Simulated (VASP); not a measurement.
# Co (Im-3m) in VASP: notebook

The runs below take Co through single point, with r2SCAN.

All numbers are computed with VASP 6.6.1; they aren't measurements. Logs are shortened: lines on timing, memory, paths and dates and some standing lists are left out, and cuts for length are marked.

### 1 The cell of the first run

Symmetry: Im-3m, No. 229, cubic system. The conventional cell has a = 2.730 Å, b = 2.730 Å, c = 2.730 Å, α = 90.00°, β = 90.00°, γ = 90.00°. Co (site symmetry m-3m) has 14 Co at 2.36 to 2.73 Å within 3.1 Å.

This isn't the form of Co at room conditions, which is hcp.

### 2 Single point, r2SCAN

POSCAR

```
Co
1.0
   -1.3651217203      1.3651217203      1.3651217203
    1.3651217203     -1.3651217203      1.3651217203
    1.3651217203      1.3651217203     -1.3651217203
Co
1
Direct
    0.0000000000      0.0000000000      0.0000000000
```

INCAR.step1

```
SYSTEM = Co
ALGO = Normal
EDIFF = 1E-4
ENCUT = 520
GGA = PE
ISMEAR = -1
LASPH = .TRUE.
LCHARG = .FALSE.
LREAL = .FALSE.
LWAVE = .TRUE.
NBANDS = 10
NELM = 80
PREC = Accurate
SIGMA = 0.1
```

INCAR.step2

```
SYSTEM = Co
ALGO = Normal
EDIFF = 1E-7
ENCUT = 520
ISIF = 2
ISMEAR = -1
ISTART = 1
LASPH = .TRUE.
LCHARG = .TRUE.
LELF = .TRUE.
LMIXTAU = .TRUE.
LREAL = .FALSE.
LVHAR = .TRUE.
LWAVE = .FALSE.
METAGGA = R2SCAN
NBANDS = 10
NELM = 80
PREC = Accurate
SIGMA = 0.1
```

KPOINTS

```
k-points
0
G
  16 16 16
  0 0 0
```

Potentials or basis: VASP PAW PBE potentials, release 64 (Co).

Launch:

```
$ cat potpaw_PBE.64/Co/POTCAR > POTCAR
$ cp INCAR.step1 INCAR
$ mpirun -np 1 vasp_std > vasp.out
$ cp INCAR.step2 INCAR
$ mpirun -np 1 vasp_std > vasp.out
```

OUTCAR:

```text
SYSTEM = Co
   EDIFF = 1E-7
   ENCUT = 520
   ISIF = 2
   ISMEAR = -1
   ISTART = 1
   LASPH = .TRUE.
   LREAL = .FALSE.
   METAGGA = R2SCAN
   NELM = 80
   PREC = Accurate

 ion  position               nearest neighbor table
   1  0.000  0.000  0.000-

  LATTYP: Found a body centered cubic cell.
 ALAT       =     2.7302434406

  Lattice vectors:

 A1 = (  -1.3651217203,   1.3651217203,   1.3651217203)
 A2 = (   1.3651217203,  -1.3651217203,   1.3651217203)
 A3 = (   1.3651217203,   1.3651217203,  -1.3651217203)

Analysis of symmetry for initial positions (statically):
=====================================================================
 Subroutine PRICEL returns:
 Original cell was already a primitive cell.

 Routine SETGRP: Setting up the symmetry group for a
 body centered cubic supercell.

 Subroutine GETGRP returns: Found 48 space group operations
 (whereof 48 operations were pure point group operations)
 out of a pool of 48 trial point group operations.

The static configuration has the point symmetry O_h .

Analysis of symmetry for dynamics (positions and initial velocities):
=====================================================================
 Subroutine PRICEL returns:
 Original cell was already a primitive cell.

 Routine SETGRP: Setting up the symmetry group for a
 body centered cubic supercell.

 Subroutine GETGRP returns: Found 48 space group operations
 (whereof 48 operations were pure point group operations)
 out of a pool of 48 trial point group operations.

The dynamic configuration has the point symmetry O_h .

 Subroutine INISYM returns: Found 48 space group operations
 (whereof 48 operations are pure point group operations),
 and found     1 'primitive' translations

----------------------------------------------------------------------------------------

                                     Primitive cell

  volume of cell :      10.1759

  direct lattice vectors                    reciprocal lattice vectors
    -1.365121720  1.365121720  1.365121720     0.000000000  0.366267705  0.366267705
     1.365121720 -1.365121720  1.365121720     0.366267705  0.000000000  0.366267705
     1.365121720  1.365121720 -1.365121720     0.366267705  0.366267705  0.000000000

  length of vectors
     2.364460178  2.364460178  2.364460178     0.517980756  0.517980756  0.517980756

  position of ions in fractional coordinates (direct lattice)
     0.000000000  0.000000000  0.000000000

  ion indices of the primitive-cell ions
   primitive index   ion index
                 1           1

----------------------------------------------------------------------------------------

 KPOINTS: k-points

Automatic generation of k-mesh.
 Grid dimensions read from file:
 generate k-points for:   16   16   16

 Generating k-lattice:

  Cartesian coordinates                     Fractional coordinates (reciprocal lattice)
     0.000000000  0.022891732  0.022891732     0.062500000  0.000000000  0.000000000
     0.022891732  0.000000000  0.022891732     0.000000000  0.062500000  0.000000000
     0.022891732  0.022891732  0.000000000     0.000000000  0.000000000  0.062500000

  Length of vectors
     0.032373797  0.032373797  0.032373797

  Shift w.r.t. Gamma in fractional coordinates (k-lattice)
     0.000000000  0.000000000  0.000000000

 Subroutine IBZKPT returns following result:
 ===========================================

 Found    145 irreducible k-points:

 Following reciprocal coordinates:
            Coordinates               Weight
  0.000000  0.000000  0.000000      1.000000
  0.062500  0.000000  0.000000     12.000000
  0.125000  0.000000  0.000000     12.000000
  0.187500  0.000000  0.000000     12.000000
  0.250000  0.000000  0.000000     12.000000
  0.312500  0.000000  0.000000     12.000000
[... 16 lines left out ...]
  0.187500  0.187500  0.000000     24.000000
  0.250000  0.187500  0.000000     48.000000
 [... further k-points ...]
   k-points           NKPTS =    145   k-points in BZ     NKDIM =    145   number of bands    NBANDS=     10
   number of dos      NEDOS =    301   number of ions     NIONS =      1
   total plane-waves  NPLWV =   5832
   dimension x,y,z NGX =    18 NGY =   18 NGZ =   18
   dimension x,y,z NGXF=    36 NGYF=   36 NGZF=   36
   ions per type =               1
   NGX,Y,Z   is equivalent  to a cutoff of  12.66, 12.66, 12.66 a.u.
   NGXF,Y,Z  is equivalent  to a cutoff of  25.31, 25.31, 25.31 a.u.
 SYSTEM =  Co
   PREC   = accura    normal or accurate (medium, high low for compatibility)
   ISTART =      1    job   : 0-new  1-cont  2-samecut
   ICHARG =      0    charge: 1-file 2-atom 10-const
   ISPIN  =      1    spin polarized calculation?
   LNONCOLLINEAR =      F non collinear calculations
   LSORBIT =      F    spin-orbit coupling
   LASPH  =      T    aspherical Exc in radial PAW
   ENCUT  =  520.0 eV  38.22 Ry    6.18 a.u.   4.40  4.40  4.40*2*pi/ulx,y,z
   NELM   =     80;   NELMIN=  2; NELMDL=  0     # of ELM steps
   EDIFF  = 0.1E-06   stopping-criterion for ELM
   LREAL  =      F    real-space projection
   EDIFFG = 0.1E-05   stopping-criterion for IOM
   NSW    =      0    number of steps for IOM
   IBRION =     -1    ionic relax: 0-MD 1-quasi-New 2-CG
   NFREE  =      0    steps in history (QN), initial steepest desc. (CG)
   ISIF   =      2    stress and relaxation
   ISYM   =      2    0-nonsym 1-usesym 2-fastsym
   POTIM  = 0.5000    time-step for ionic-motion
   TEBEG  =    0.0;   TEEND  =   0.0 temperature during run
   PSTRESS=    0.0 pullay stress
   NELECT =       9.0000    total number of electrons
   NUPDOWN=      -1.0000    fix difference up-down
   EMIN   =  10.00;   EMAX   =-10.00  energy-range for DOS
   EFERMI =   0.00;   METHOD = LEGACY
   ISMEAR =    -1;   SIGMA  =   0.10  broadening in eV -4-tet -1-fermi 0-gaus
   EFERMI_NEDOS =   21; number of points for ismear=-14 and -15
   IALGO  =     38    algorithm
   IMIX   =      4    mixing-type and parameters
     AMIX     =   0.40;   BMIX     =  1.00
     AMIX_MAG =   1.60;   BMIX_MAG =  1.00
  volume/ion in A,a.u.               =      10.18        68.67
  Fermi-wavevector in a.u.,A,eV,Ry     =   1.571439  2.969590 33.598521  2.469422
  Thomas-Fermi vector in A             =   2.673023
   LORBIT       =      0    0 simple, 1 ext, 2 COOP (PROOUT), +10 PAW based schemes
   METAGGA = R2SCAN    functional components
   LHFCALC =     F    Hartree Fock is set to
   AEXX    =    0.0000 exact exchange contribution
   IVDW    =     0    specifies the selected vdW correction
   LEPSILON=     F    determine dielectric tensor
   LRPA    =     F    only Hartree local field effects (RPA)
 non-spin polarized calculation
  energy-cutoff  :      520.00
  volume of cell :       10.18
 maximum number of plane-waves:       285
 NGX is ok and might be reduce to    18
   NGX =  9   NGY =  9   NGZ =  9

 number of electron       8.9999999 magnetization

 Free energy of the ion-electron system (eV)
  ---------------------------------------------------
  ext. energy  EPLUGINS =         0.00000000
  ---------------------------------------------------
  free energy    TOTEN  =       -12.53167860 eV

  energy without entropy =      -12.42752283  energy(sigma->0) =      -12.47960071

 E-fermi :  10.8518     XC(G=0): -15.0357

 val. band max:       10.8470588745   @ k =  -0.2500   0.3750   0.0625
 cond. band min:      10.8559379864   @ k =  -0.2500   0.3750   0.1250
 fundamental gap:      0.0088791119
 Fermi energy:        10.8517501000

 k-point     1 :       0.0000    0.0000    0.0000
  band No.  band energies     occupation
      1       1.3014      2.00000
      2       8.9167      2.00000
      3       8.9167      2.00000
      4       8.9167      2.00000
      5      10.5293      1.92351
      6      10.5293      1.92351
      7      38.5652      0.00000
      8      38.5652      0.00000
      9      38.5652      0.00000
     10      44.5264      0.00000

 k-point     2 :       0.0625    0.0000    0.0000
  band No.  band energies     occupation
      1       1.4815      2.00000
      2       8.8662      2.00000
      3       8.9106      2.00000
      4       9.0118      2.00000
      5      10.4779      1.95351
      6      10.5333      1.92050
      7      37.3944      0.00000
      8      38.3102      0.00000
      9      38.4354      0.00000
     10      43.8696      0.00000

 k-point     3 :       0.1250    0.0000    0.0000
  band No.  band energies     occupation
      1       2.0098      2.00000
      2       8.7240      2.00000
      3       8.8754      2.00000
      4       9.2880      2.00000
      5      10.3631      1.98501
      6      10.5466      1.90969
      7      34.7980      0.00000
      8      37.4109      0.00000
      9      38.1226      0.00000
     10      42.4460      0.00000

 k-point     4 :       0.1875    0.0000    0.0000
  band No.  band energies     occupation
      1       2.8426      2.00000
      2       8.5156      2.00000
      3       8.7846      2.00000
      4       9.7180      1.99998
      5      10.2773      1.99362
      6      10.5718      1.88530
      7      31.6787      0.00000
      8      36.0003      0.00000
      9      37.7591      0.00000
     10      40.1444      0.00000

 k-point     5 :       0.2500    0.0000    0.0000
  band No.  band energies     occupation
      1       3.8794      2.00000
      2       8.2763      2.00000
      3       8.6934      2.00000
      4      10.2544      1.99492
      5      10.2834      1.99322
      6      10.6098      1.83656
      7      28.4348      0.00000
      8      34.4988      0.00000
      9      37.4301      0.00000
     10      38.0594      0.00000

 k-point     6 :       0.3125    0.0000    0.0000
  band No.  band energies     occupation
      1       4.8974      2.00000
      2       8.0435      2.00000
      3       8.8303      2.00000
      4      10.3641      1.98488
      5      10.6573      1.74973
      6      10.8279      1.11877
      7      25.2882      0.00000
      8      33.1717      0.00000
      9      36.2719      0.00000
     10      37.1700      0.00000
[... 183 lines left out ...]
 k-point    21 :       0.3750    0.1250   -0.0000
  band No.  band energies     occupation
      1       6.1528      2.00000
      2       7.7636      2.00000
      3       9.2795      2.00000
      4      10.4604      1.96086
      5      10.9999      0.37053
      6      13.1376      0.00000
      7      20.3587      0.00000
      8      28.4338      0.00000
      9      32.8440      0.00000
     10      38.7724      0.00000

 k-point    22 :       0.4375    0.1250    0.0000
  band No.  band energies     occupation
      1       6.1823      2.00000
      2       7.7275      2.00000
      3       9.4927      2.00000
      4      10.4782      1.95338
      5      11.0899      0.16920
      6      13.6733      0.00000
      7      19.3166      0.00000
      8      28.2420      0.00000
      9      32.5997      0.00000
     10      38.7408      0.00000

 k-point    23 :       0.1875    0.1875    0.0000
  band No.  band energies     occupation
      1       5.2938      2.00000
      2       8.0723      2.00000
      3       8.2638      2.00000
      4      10.1841      1.99748
      5      10.7741      1.37001
      6      11.4536      0.00486
      7      27.0616      0.00000
      8      28.2525      0.00000
      9      34.7515      0.00000
     10      39.5151      0.00000

 k-point    24 :       0.2500    0.1875    0.0000
  band No.  band energies     occupation
      1       6.1122      2.00000
      2       7.8709      2.00000
      3       8.3061      2.00000
      4      10.2794      1.99349
      5      10.8441      1.03842
      6      12.4058      0.00000
      7      24.4284      0.00000
      8      26.8216      0.00000
      9      33.6595      0.00000
     10      39.7014      0.00000

 [... further k-points ...]

------------------------ aborting loop because EDIFF is reached ----------------------------------------

  FORCE on cell =-STRESS in cart. coord.  units (eV):
  Direction    XX          YY          ZZ          XY          YZ          ZX
  --------------------------------------------------------------------------------------
  -------------------------------------------------------------------------------------
  Total        0.0150189      0.0150189      0.0150189     -0.0000000      0.0000000     -0.0000000
  in kB        2.3646976      2.3646976      2.3646976     -0.0000000      0.0000000     -0.0000000
  external PRESSURE =       2.3646976 kB  Pullay stress =       0.0000000 kB

 VOLUME and BASIS-vectors are now :
 -----------------------------------------------------------------------------
  energy-cutoff  :      520.00
  volume of cell :       10.18
      direct lattice vectors                 reciprocal lattice vectors
    -1.365121720  1.365121720  1.365121720     0.000000000  0.366267705  0.366267705
     1.365121720 -1.365121720  1.365121720     0.366267705  0.000000000  0.366267705
     1.365121720  1.365121720 -1.365121720     0.366267705  0.366267705  0.000000000

 POSITION                                       TOTAL-FORCE (eV/Angst)
 -----------------------------------------------------------------------------------
      0.00000      0.00000      0.00000        -0.000000     -0.000000      0.000000
 -----------------------------------------------------------------------------------
    total drift:                                0.000000     -0.000000      0.000000

  FREE ENERGIE OF THE ION-ELECTRON SYSTEM (eV)
  ---------------------------------------------------
  free  energy   TOTEN  =       -12.5316785968 eV

  energy  without entropy=      -12.4275228322  energy(sigma->0) =      -12.47960071
```

Run time: 36 s. Hardware: 1 thread of AMD EPYC 9R45 (Zen 5), shared host; peak memory 0.1 GiB.

Results:

```
Free energy            : -12.5317 eV
Pressure               : 0.2 GPa
Band gap on the k mesh : zero (an odd number of electrons rules out a gap without spin polarisation)
```

Levels at points of the mesh, in eV from the Fermi level:
| k point | band 3 | band 4 | band 5 | band 6 | band 7 | band 8 |
| --- | --- | --- | --- | --- | --- | --- |
| (0.00, 0.00, 0.00) | -1.94 | -1.94 | -0.32 | -0.32 | 27.71 | 27.71 |
| (0.50, 0.00, 0.00) | -0.34 | -0.10 | 0.34 | 1.00 | 8.40 | 20.44 |
| (0.50, 0.50, 0.50) | 0.71 | 0.71 | 0.71 | 11.11 | 11.11 | 11.11 |

Caveat: the PAW data sets were made with another functional, which shifts forces and pressure a little; the run has no spin polarisation. Spin polarisation is off, so any magnetic state and its effect on volume and gap are missing.

### 3 Single point, r2SCAN (10.18 Å³/atom)

POSCAR is that of step 2.

INCAR.step1

```
ALGO = Normal ; EDIFF = 1E-4
ENCUT = 520 ; GGA = PE
ISMEAR = -1 ; LASPH = T
LCHARG = F ; LREAL = F
LWAVE = T ; NBANDS = 10
NELM = 80 ; PREC = Accurate
SIGMA = 0.1
```

INCAR.step2

```
ALGO = Normal ; EDIFF = 1E-7
ENCUT = 520 ; ISIF = 2
ISMEAR = -1 ; ISTART = 1
LASPH = T ; LCHARG = F
LMIXTAU = T ; LREAL = F
LWAVE = F ; METAGGA = R2SCAN
NBANDS = 10 ; NELM = 80
PREC = Accurate ; SIGMA = 0.1
```

KPOINTS

```
k-points
0
Gamma
  18 18 18
```

Potentials or basis: VASP PAW PBE potentials, release 64 (Co).

Launch:

```
$ cat potpaw_PBE.64/Co/POTCAR > POTCAR
$ cp INCAR.step1 INCAR
$ mpirun -np 1 vasp_std > vasp.out
$ cp INCAR.step2 INCAR
$ mpirun -np 1 vasp_std > vasp.out
```

Run time: 45 s. Hardware: 1 thread of AMD EPYC 9R45 (Zen 5), shared host; peak memory 0.11 GiB.

The run converged. Its results:

| Property | Result |
| --- | --- |
| Free energy | -12.5315 eV |
| Pressure | 0.2 GPa |
| Band gap on the k mesh | zero (an odd number of electrons rules out a gap without spin polarisation) |

Levels at points of the mesh, in eV from the Fermi level:
| k point | band 3 | band 4 | band 5 | band 6 | band 7 | band 8 |
| --- | --- | --- | --- | --- | --- | --- |
| (0.00, 0.00, 0.00) | -1.94 | -1.94 | -0.33 | -0.33 | 27.71 | 27.71 |
| (0.50, 0.00, 0.00) | -0.34 | -0.10 | 0.34 | 1.00 | 8.40 | 20.44 |
| (0.50, 0.50, 0.50) | 0.71 | 0.71 | 0.71 | 11.11 | 11.11 | 11.11 |

Caveat: the PAW data sets were made with another functional, which shifts forces and pressure a little; the run has no spin polarisation. Spin polarisation is off, so any magnetic state and its effect on volume and gap are missing.
